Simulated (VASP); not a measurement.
Input of a VASP 6.6.1 run:

INCAR

```
SYSTEM = AlGaN2
PREC = Accurate ; ENCUT = 600
EDIFF = 1E-6 ; ISMEAR = -5
SIGMA = 0.05 ; LREAL = .False.
LASPH = .True. ; NELM = 120
ALGO = Normal ; ISIF = 2
LWAVE = .False. ; LCHARG = .True.
LELF = .True. ; LVHAR = .True.
NBANDS = 21 ; GGA_COMPAT = .False.
```

The input KPOINTS:

```
regular mesh
0
Gamma
  8 8 6
  0 0 0
```

The input POSCAR:

```
AlGaN2
1.0
    3.1408770487      0.0000000000      0.0000000000
    0.0000000000      3.1408770487      0.0000000000
    0.0000000000      0.0000000000      4.4238379400
Al Ga N
1 1 2
Direct
    0.5000000000      0.5000000000      0.5000000000
    0.0000000000      0.0000000000      0.0000000000
    0.5000000000      0.0000000000      0.7179204843
    0.0000000000      0.5000000000      0.2820795157
```

Potentials or basis: VASP PAW LDA potentials, release 64 (Al, Ga_d, N).

The run is started by

```console
$ cat potpaw_LDA.64/Al/POTCAR potpaw_LDA.64/Ga_d/POTCAR potpaw_LDA.64/N/POTCAR > POTCAR
$ mpirun -np 1 vasp_std > vasp.out
```

Task: Predict the pressure.

Result: -2.9 GPa.

Task: What does it give for the largest force?

Result: 2.303 eV/Å.

Task: What does it give for the band gap on the k mesh?

Result: 2.67 eV.

Forces in eV/Å, atoms in the order of the input:
```
Al   0.000  0.000  0.000
Ga   0.000  0.000  0.000
N    0.000  0.000  2.303
N    0.000  0.000 -2.303
```

Caveat: forces of over 1 eV/Å act on the atoms, so gaps and moduli don't describe the material at rest. A k mesh can miss the band edges.

Run time: the LDA single point behind this (4 atoms in its input) took 45 s of wall time on one MPI rank of Intel Xeon (Emerald Rapids). The host was shared with other jobs.
